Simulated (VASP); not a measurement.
The system is AgI.

```
I Ag
1.0
     4.65040    0.00000    0.00000
    -2.32520    4.02737    0.00000
     0.00000    0.00000    7.61896
I Ag
2 2
Direct
  0.33333 0.66667 0.50000
  0.66667 0.33333 0.00000
  0.33333 0.66667 0.13000
  0.66667 0.33333 0.63000
```

Base run:

- Program: VASP 6.6.1
- Functional: PBEsol
- Potentials or basis: VASP PAW PBE potentials, release 64 (I, Ag)
- Cutoff: 500 eV
- k mesh: 7 × 7 × 4
- Occupations: fermi-dirac, width 0.05 eV
- Spin: no spin polarisation

Its results: band gap on the k mesh 1.24 eV; pressure -1.8 GPa; largest force 0.066 eV/Å.

Q: The run is repeated on the same cell with these changes: functional from PBEsol to LDA; potentials or basis from VASP PAW PBE potentials, release 64 (I, Ag) to VASP PAW LDA potentials, release 64 (I, Ag). What comes out?

A: Band gap on the k mesh 1.12 eV; pressure -3.4 GPa; largest force 0.065 eV/Å.

Caveats: spin-orbit coupling is left out, which moves the levels of the heavy elements; the PAW data sets were made with another functional, which shifts forces and pressure a little (at least some runs); the cell stands under tension (at least some runs).

Wall times with 4 atoms in the input: LDA single point, 2 min; PBEsol single point, 2 min. They ran on one MPI rank of Intel Xeon 8259CL. Launch command: `mpirun -np 1 vasp_std > vasp.out`. The times give a sense of scale, and aren't a controlled comparison. The hosts were shared with other jobs, which can slow a run.
